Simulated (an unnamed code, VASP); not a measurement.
## TiN: VASP beside the unnamed code

Contents of INCAR:

```
ALGO = Normal ; EDIFF = 1E-6
ENCUT = 600 ; GGA = PE
GGA_COMPAT = False ; ISIF = 2
ISMEAR = -1 ; LASPH = True
LCHARG = True ; LELF = True
LREAL = False ; LVHAR = True
LWAVE = False ; NBANDS = 16
NELM = 120 ; PREC = Accurate
SIGMA = 0.05
```

KPOINTS

```
k-points
0
Gamma
  18 18 18
```

The input POSCAR:

```
TiN
1.0
    0.0000000000      2.1220000000      2.1220000000
    2.1220000000      0.0000000000      2.1220000000
    2.1220000000      2.1220000000      0.0000000000
Ti N
1 1
Direct
    0.0000000000      0.0000000000      0.0000000000
    0.5000000000      0.5000000000      0.5000000000
```

Input for the unnamed code:

```yaml
crystal:
  lattice:
    - [0.0, 2.122, 2.122]
    - [2.122, 0.0, 2.122]
    - [2.122, 2.122, 0.0]
  atoms:
    - { symbol: Ti, position: [0.0, 0.0, 0.0] }
    - { symbol: "N", position: [0.5, 0.5, 0.5] }
kpoints:
  mp_grid: { grid: [18, 18, 18] }
scf:
  occupations: { method: fermi_dirac, width: 0.05 }
hamiltonian:
  xc: pbe
  pseudopotentials: { kind: all_electron, lapw: { basis_error: 0.0005 } }
output:
  forces: true
  stress: true
  eigenvalues: true
```

Alike in both runs: task single point; functional PBE; k mesh 18 × 18 × 18; occupations fermi-dirac, width 0.05 eV; no spin polarisation.

```csv
,VASP,unnamed code
version,VASP 6.6.1,unnamed code
potentials or method,"VASP PAW PBE potentials, release 64 (Ti_sv, N), cutoff 600 eV","all-electron LAPW, scalar-relativistic"
```

The unnamed code gave:

```
pressure (GPa) : 0.6
```

Problem. Which values does VASP return?

Solution. Pressure (GPa): 0.9.

The unnamed code ran all-electron here, and VASP with PAW potentials.

Run times:

|  | VASP | unnamed code |
| --- | --- | --- |
| wall time | not given | 41 s |
| run on | 1 core | 1 thread |
| processor | Intel Xeon 8259CL | Arm Neoverse V1 |
| launch command | `mpirun -np 1 vasp_std > vasp.out` | `dft run input.yaml --threads 1 --pin off --max-ram 2048MiB --backend cpu --events-out ev --progress --plain --runs-dir out` |

Each run was timed once on a shared host, so it is rough. A run may also have computed things that aren't shown. The unnamed code was a development build. These times show the scale of the cost.
